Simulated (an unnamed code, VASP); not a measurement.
**One calculation of KCoF3, two programs**

```
CELL_PARAMETERS angstrom
4.07100 0.00000 0.00000
0.00000 4.07100 0.00000
0.00000 0.00000 4.07100
ATOMIC_POSITIONS crystal
K 0.00000 0.00000 0.00000
Co 0.50000 0.50000 0.50000
F 0.00000 0.50000 0.50000
F 0.50000 0.00000 0.50000
F 0.50000 0.50000 0.00000
```

Alike in both runs: task single point; functional LDA; k mesh 5 × 5 × 5; occupations gaussian, width 0.05 eV; collinear spin; Hubbard terms Co d U = 3.0 eV.

```csv
,VASP,unnamed code
version,VASP 6.6.1,unnamed code
potentials or method,"VASP PAW LDA potentials, release 64 (K_sv, Co, F)","scalar-relativistic, plane waves, PAW"
plane-wave cutoff (eV),520,420
valence electrons in the cell,39,47
```

|  | VASP | unnamed code | unnamed code less VASP |
| --- | --- | --- | --- |
| gap on the k mesh at the Fermi level (eV) | none | none | - |
| pressure (GPa) | -7.6 | -6.7 | +0.95 |
| net moment per atom (μB) | 0.60 | 0.60 | 0.000 |
| size of the moment on the site where the two differ most (μB) | 2.75 | 2.57 | -0.178 |

LDA's correlation is that of Perdew and Zunger in VASP and of Perdew and Wang (1992) in the unnamed code. Site moments also hang on the region over which each program counts them. The programs project onto different local orbitals, so the same U acts differently, and such runs can settle in different states. A gap of «none» marks a metal or a gap that the smearing closes. VASP's potentials hold 39 valence electrons a cell and the unnamed code's 47, so a difference there can come from the potentials and not from the codes. The unnamed code's warnings: filled band counts differ across k points.

How long it took:

|  | VASP | unnamed code |
| --- | --- | --- |
| wall time | not given | 1.8 s |
| run on | 1 core | 4 threads |
| processor | virtual AMD Turin | AMD EPYC 7B13 (Zen 3) |
| launch command | `mpirun -np 1 vasp_std > vasp.out` | `dft run input.yaml --threads 4 --pin off --max-ram 6144MiB --backend cpu --events-out ev --progress --plain --runs-dir out` |

Each time is that of a single run on a shared host, so it is rough. A time includes anything else that the run computed. The unnamed code was a development build.
